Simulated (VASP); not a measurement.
# BaS (P6_3/mmc) in VASP: a series of runs

The runs below take BaS through single point, with PBE, LDA.

All numbers are computed with VASP 6.6.1; they aren't measurements. Logs are shortened: lines on timing, memory, paths and dates and some standing lists are left out, and cuts for length are marked.

### Step 1. The cell of the first run

Symmetry: P6_3/mmc, No. 194, hexagonal system. Conventional cell: a = 4.442 Å, b = 4.442 Å, c = 7.789 Å, α = 90.00°, β = 90.00°, γ = 120.00°. Within 4.2 Å of Ba (site symmetry -3m) lie 6 S at 3.22 Å and 2 Ba at 3.89 Å. S (site symmetry -6m2) has 6 Ba at 3.22 Å within 4.2 Å.

### Step 2. Single point, PBE

The input, INCAR:

```
SYSTEM = BaS
ALGO = Normal
EDIFF = 1E-6
ENCUT = 500
GGA = PE
GGA_COMPAT = .False.
ISIF = 2
ISMEAR = 0
LASPH = .True.
LCHARG = .False.
LREAL = .False.
LWAVE = .False.
NBANDS = 24
NELM = 120
PREC = Accurate
SIGMA = 0.01
```

The input, KPOINTS:

```
k-points
0
Gamma
  6 6 2
  0 0 0
```

The input, POSCAR:

```
BaS
1.0
    4.4421900034      0.0000000000      0.0000000000
   -2.2210950017      3.8470493913      0.0000000000
    0.0000000000      0.0000000000      7.7894608803
Ba S
2 2
Direct
    0.0000000000      0.0000000000      0.0000000000
    0.0000000000      0.0000000000      0.5000000000
    0.3333333333      0.6666666667      0.2500000000
    0.6666666667      0.3333333333      0.7500000000
```

Potentials or basis: VASP PAW PBE potentials, release 64 (Ba_sv, S).

Launch:

```bash
cat potpaw_PBE.64/Ba_sv/POTCAR potpaw_PBE.64/S/POTCAR > POTCAR
mpirun -np 1 vasp_std > vasp.out
```

OUTCAR:

```text
SYSTEM = BaS
   EDIFF = 1E-6
   ENCUT = 500
   GGA = PE
   ISIF = 2
   ISMEAR = 0
   LASPH = .True.
   LREAL = .False.
   NELM = 120
   PREC = Accurate

 ion  position               nearest neighbor table
   1  0.000  0.000  0.000-   3 3.22   4 3.22   3 3.22   4 3.22   4 3.22   3 3.22   2 3.89   2 3.89

   2  0.000  0.000  0.500-   3 3.22   4 3.22   3 3.22   4 3.22   4 3.22   3 3.22   1 3.89   1 3.89

   3  0.333  0.667  0.250-   1 3.22   2 3.22   1 3.22   2 3.22   1 3.22   2 3.22
   4  0.667  0.333  0.750-   1 3.22   2 3.22   1 3.22   2 3.22   1 3.22   2 3.22

  LATTYP: Found a hexagonal cell.
 ALAT       =     4.4421900034
 C/A-ratio  =     1.7535181688

  Lattice vectors:

 A1 = (   4.4421900034,   0.0000000000,   0.0000000000)
 A2 = (  -2.2210950017,   3.8470493913,   0.0000000000)
 A3 = (   0.0000000000,   0.0000000000,   7.7894608803)

Analysis of symmetry for initial positions (statically):
=====================================================================
 Subroutine PRICEL returns:
 Original cell was already a primitive cell.

 Routine SETGRP: Setting up the symmetry group for a
 hexagonal supercell.

 Subroutine GETGRP returns: Found 24 space group operations
 (whereof 12 operations were pure point group operations)
 out of a pool of 24 trial point group operations.

The static configuration has the point symmetry D_3d.
 The point group associated with its full space group is D_6h.

Analysis of symmetry for dynamics (positions and initial velocities):
=====================================================================
 Subroutine PRICEL returns:
 Original cell was already a primitive cell.

 Routine SETGRP: Setting up the symmetry group for a
 hexagonal supercell.

 Subroutine GETGRP returns: Found 24 space group operations
 (whereof 12 operations were pure point group operations)
 out of a pool of 24 trial point group operations.

The dynamic configuration has the point symmetry D_3d.
 The point group associated with its full space group is D_6h.

 Subroutine INISYM returns: Found 24 space group operations
 (whereof 12 operations are pure point group operations),
 and found     1 'primitive' translations

----------------------------------------------------------------------------------------

                                     Primitive cell
[... 80 lines left out ...]
   LSORBIT =      F    spin-orbit coupling
   LASPH  =      T    aspherical Exc in radial PAW
   ENCUT  =  500.0 eV  36.75 Ry    6.06 a.u.   8.10  8.10 14.20*2*pi/ulx,y,z
   NELM   =    120;   NELMIN=  2; NELMDL= -5     # of ELM steps
   EDIFF  = 0.1E-05   stopping-criterion for ELM
   LREAL  =      F    real-space projection
   EDIFFG = 0.1E-04   stopping-criterion for IOM
   NSW    =      0    number of steps for IOM
   IBRION =     -1    ionic relax: 0-MD 1-quasi-New 2-CG
   NFREE  =      0    steps in history (QN), initial steepest desc. (CG)
   ISIF   =      2    stress and relaxation
   ISYM   =      2    0-nonsym 1-usesym 2-fastsym
   POTIM  = 0.5000    time-step for ionic-motion
   TEBEG  =    0.0;   TEEND  =   0.0 temperature during run
   PSTRESS=    0.0 pullay stress
   NELECT =      32.0000    total number of electrons
   NUPDOWN=      -1.0000    fix difference up-down
   EMIN   =  10.00;   EMAX   =-10.00  energy-range for DOS
   EFERMI =   0.00;   METHOD = LEGACY
   ISMEAR =     0;   SIGMA  =   0.01  broadening in eV -4-tet -1-fermi 0-gaus
   EFERMI_NEDOS =   21; number of points for ismear=-14 and -15
   IALGO  =     38    algorithm
   IMIX   =      4    mixing-type and parameters
     AMIX     =   0.40;   BMIX     =  1.00
     AMIX_MAG =   1.60;   BMIX_MAG =  1.00
  volume/ion in A,a.u.               =      33.28       224.58
  Fermi-wavevector in a.u.,A,eV,Ry     =   1.017921  1.923592 14.097855  1.036163
  Thomas-Fermi vector in A             =   2.151349
   LORBIT       =      0    0 simple, 1 ext, 2 COOP (PROOUT), +10 PAW based schemes
   GGA     = PE    functional components
   LHFCALC =     F    Hartree Fock is set to
   AEXX    =    0.0000 exact exchange contribution
   IVDW    =     0    specifies the selected vdW correction
   LEPSILON=     F    determine dielectric tensor
   LRPA    =     F    only Hartree local field effects (RPA)
 non-spin polarized calculation
 Gauss-broadening in eV      SIGMA  =   0.01
  energy-cutoff  :      500.00
  volume of cell :      133.12
 maximum number of plane-waves:      3394
   NGX = 17   NGY = 17   NGZ = 29

 number of electron      32.0000002 magnetization

 Free energy of the ion-electron system (eV)
  ---------------------------------------------------
  ext. energy  EPLUGINS =         0.00000000
  ---------------------------------------------------
  free energy    TOTEN  =       -19.96808245 eV

  energy without entropy =      -19.96808245  energy(sigma->0) =      -19.96808245

 E-fermi :   1.5431     XC(G=0):  -8.5223

 val. band max:        1.4452436062   @ k =   0.0000   0.0000   0.0000
 cond. band min:       3.7607382054   @ k =   0.5000   0.0000   0.0000
 fundamental gap:      2.3154945992
 Fermi energy:         1.5430953221

 k-point     1 :       0.0000    0.0000    0.0000
  band No.  band energies     occupation
      1     -24.9775      2.00000
      2     -24.9002      2.00000
      3     -11.2180      2.00000
      4     -10.0363      2.00000
      5     -10.0363      2.00000
      6      -9.9237      2.00000
[... 367 lines left out ...]
     23       7.5100      0.00000
     24       7.5100      0.00000

------------------------ aborting loop because EDIFF is reached ----------------------------------------

  FORCE on cell =-STRESS in cart. coord.  units (eV):
  Direction    XX          YY          ZZ          XY          YZ          ZX
  --------------------------------------------------------------------------------------
  -------------------------------------------------------------------------------------
  Total        0.5555897      0.5555897      0.7650419      0.0000000     -0.0000000     -0.0000000
  in kB        6.6870180      6.6870180      9.2079613      0.0000000     -0.0000000     -0.0000000
  external PRESSURE =       7.5273324 kB  Pullay stress =       0.0000000 kB

 VOLUME and BASIS-vectors are now :
 -----------------------------------------------------------------------------
  energy-cutoff  :      500.00
  volume of cell :      133.12
      direct lattice vectors                 reciprocal lattice vectors
     4.442190003  0.000000000  0.000000000     0.225114189  0.129969738  0.000000000
    -2.221095002  3.847049391  0.000000000     0.000000000  0.259939475  0.000000000
     0.000000000  0.000000000  7.789460880     0.000000000  0.000000000  0.128378589

 POSITION                                       TOTAL-FORCE (eV/Angst)
 -----------------------------------------------------------------------------------
      0.00000      0.00000      0.00000         0.000000      0.000000      0.000000
      0.00000      0.00000      3.89473         0.000000      0.000000      0.000000
     -0.00000      2.56470      1.94737         0.000000     -0.000000     -0.000000
      2.22110      1.28235      5.84210        -0.000000      0.000000     -0.000000
 -----------------------------------------------------------------------------------
    total drift:                                0.000000     -0.000000      0.000000

  FREE ENERGIE OF THE ION-ELECTRON SYSTEM (eV)
  ---------------------------------------------------
  free  energy   TOTEN  =       -19.9680824490 eV

  energy  without entropy=      -19.9680824490  energy(sigma->0) =      -19.96808245
```

OSZICAR:

```text
N       E                     dE             d eps       ncg     rms          rms(c)
DAV:   1     0.199243649192E+03    0.19924E+03   -0.13301E+04   672   0.112E+03
DAV:   2    -0.622730324622E+01   -0.20547E+03   -0.19048E+03   936   0.211E+02
DAV:   3    -0.205634481878E+02   -0.14336E+02   -0.14202E+02   960   0.596E+01
DAV:   4    -0.209870487521E+02   -0.42360E+00   -0.42333E+00  1040   0.968E+00
DAV:   5    -0.209926425921E+02   -0.55938E-02   -0.55934E-02   904   0.104E+00    0.666E+00
DAV:   6    -0.199297639237E+02    0.10629E+01   -0.24116E+00   808   0.642E+00    0.463E+00
DAV:   7    -0.199404989306E+02   -0.10735E-01   -0.74445E-01   952   0.330E+00    0.279E+00
DAV:   8    -0.199586642024E+02   -0.18165E-01   -0.71033E-02   768   0.127E+00    0.897E-01
DAV:   9    -0.199660410989E+02   -0.73769E-02   -0.19219E-02   856   0.791E-01    0.176E-01
DAV:  10    -0.199671668836E+02   -0.11258E-02   -0.11808E-03   800   0.188E-01    0.882E-02
DAV:  11    -0.199680341809E+02   -0.86730E-03   -0.97259E-04   736   0.175E-01    0.559E-02
DAV:  12    -0.199680832484E+02   -0.49067E-04   -0.17043E-04   960   0.593E-02    0.247E-02
DAV:  13    -0.199680820418E+02    0.12066E-05   -0.68347E-06   864   0.120E-02    0.617E-03
DAV:  14    -0.199680824490E+02   -0.40723E-06   -0.97296E-07   672   0.493E-03
   1 F= -.19968082E+02 E0= -.19968082E+02  d E =-.408823E-45
```

stdout:

```text
POSCAR found type information on POSCAR BaS
 POSCAR found :  2 types and       4 ions
 scaLAPACK will be used
 LDA part: xc-table for (Slater+PW92), standard interpolation
 POSCAR, INCAR and KPOINTS ok, starting setup
 FFT: planning ... GRIDC
 FFT: planning ... GRID_SOFT
 FFT: planning ... GRID
 WAVECAR not read
 entering main loop
```

Run time: 70 s. Hardware: 1 thread of Intel Xeon 8259CL, shared host; peak memory 0.21 GiB.

What came out:

- Free energy: -19.9681 eV
- Pressure: 0.8 GPa
- Band gap on the k mesh: 2.32 eV

Levels at points of the mesh, in eV from the valence-band top:
| k point | band 12 | band 13 | band 14 | band 15 | band 16 | band 17 | band 18 | band 19 | band 20 | band 21 |
| --- | --- | --- | --- | --- | --- | --- | --- | --- | --- | --- |
| (0.00, 0.00, 0.00) | -0.95 | -0.95 | -0.16 | 0.00 | 0.00 | 2.32 | 3.53 | 4.05 | 4.05 | 4.17 |
| (0.50, 0.00, 0.00) | -1.39 | -1.08 | -0.59 | -0.36 | -0.15 | 2.32 | 3.93 | 5.38 | 5.73 | 6.02 |
| (0.00, 0.00, 0.50) | -1.22 | -0.54 | -0.54 | -0.54 | -0.54 | 3.92 | 3.92 | 4.69 | 4.69 | 4.69 |
| (0.50, 0.00, 0.50) | -1.34 | -0.83 | -0.83 | -0.64 | -0.64 | 3.32 | 3.32 | 5.72 | 5.72 | 6.38 |

Caveat: spin-orbit coupling is left out, which moves the levels of the heavy elements.

### Step 3. Single point, PBE

The input, INCAR:

```
ALGO = Normal
EDIFF = 1E-6
ENCUT = 500
GGA = PE
GGA_COMPAT = False
ISIF = 2
ISMEAR = 0
LASPH = True
LCHARG = True
LELF = True
LREAL = False
LVHAR = True
LWAVE = False
NBANDS = 24
NELM = 120
PREC = Accurate
SIGMA = 0.01
```

The input, KPOINTS:

```
k-points
0
Gamma
  6 6 2
```

POSCAR is that of step 2.

Potentials or basis: VASP PAW PBE potentials, release 64 (Ba_sv, S).

Launch:

```bash
cat potpaw_PBE.64/Ba_sv/POTCAR potpaw_PBE.64/S/POTCAR > POTCAR
mpirun -np 1 vasp_std > vasp.out
```

Wall time 68 s (1 thread of Intel Xeon 8259CL, shared host); peak memory 0.21 GiB.

It converged, with:

- Free energy: -19.9681 eV
- Pressure: 0.8 GPa
- Band gap on the k mesh: 2.32 eV

Stress tensor (GPa, compression positive):
```
0.67 0.00 0.00
0.00 0.67 0.00
0.00 0.00 0.92
```

Levels at points of the mesh, in eV from the valence-band top:
| k point | band 13 | band 14 | band 15 | band 16 | band 17 | band 18 | band 19 | band 20 |
| --- | --- | --- | --- | --- | --- | --- | --- | --- |
| (0.00, 0.00, 0.00) | -0.95 | -0.16 | 0.00 | 0.00 | 2.32 | 3.53 | 4.05 | 4.05 |
| (0.50, 0.00, 0.00) | -1.08 | -0.59 | -0.36 | -0.15 | 2.32 | 3.93 | 5.38 | 5.73 |
| (0.00, 0.00, 0.50) | -0.54 | -0.54 | -0.54 | -0.54 | 3.92 | 3.92 | 4.69 | 4.69 |
| (0.50, 0.00, 0.50) | -0.83 | -0.83 | -0.64 | -0.64 | 3.32 | 3.32 | 5.72 | 5.72 |

Caveat: spin-orbit coupling is left out, which moves the levels of the heavy elements. A k mesh can miss the band edges.

### Step 4. Single point, LDA

The input, INCAR:

```
PREC = Accurate
ENCUT = 500
EDIFF = 1E-6
ISMEAR = 0
SIGMA = 0.01
LREAL = F
LASPH = T
NELM = 120
ALGO = Normal
ISIF = 2
LWAVE = F
LCHARG = F
NBANDS = 24
GGA_COMPAT = F
```

The input, KPOINTS:

```
Automatic mesh
0
Gamma
  6 6 2
```

POSCAR is that of step 3.

Potentials or basis: VASP PAW LDA potentials, release 64 (Ba_sv, S).

Launch:

```bash
cat potpaw_LDA.64/Ba_sv/POTCAR potpaw_LDA.64/S/POTCAR > POTCAR
mpirun -np 1 vasp_std > vasp.out
```

It took 69 s on 1 thread of Intel Xeon 8259CL, shared host; peak memory 0.17 GiB.

The run converged. Its results:

```yaml
Free_energy: -21.8718 eV
Pressure: -2.4 GPa
Band_gap_on_the_k_mesh: 2.11 eV
```

Stress tensor (GPa, compression positive):
```
-2.34  0.00  0.00
 0.00 -2.34  0.00
 0.00  0.00 -2.47
```

Levels at points of the mesh, in eV from the valence-band top:
```csv
k point,band 12,band 13,band 14,band 15,band 16,band 17,band 18,band 19,band 20,band 21
"(0.00, 0.00, 0.00)",-0.98,-0.98,-0.16,0.00,0.00,2.11,3.25,3.89,3.89,4.03
"(0.50, 0.00, 0.00)",-1.43,-1.11,-0.61,-0.36,-0.15,2.11,3.74,5.23,5.58,5.88
"(0.00, 0.00, 0.50)",-1.28,-0.56,-0.56,-0.56,-0.56,3.76,3.76,4.53,4.53,4.53
"(0.50, 0.00, 0.50)",-1.39,-0.85,-0.85,-0.66,-0.66,3.14,3.14,5.50,5.50,6.24
```

Caveat: spin-orbit coupling is left out, which moves the levels of the heavy elements. A k mesh can miss the band edges.
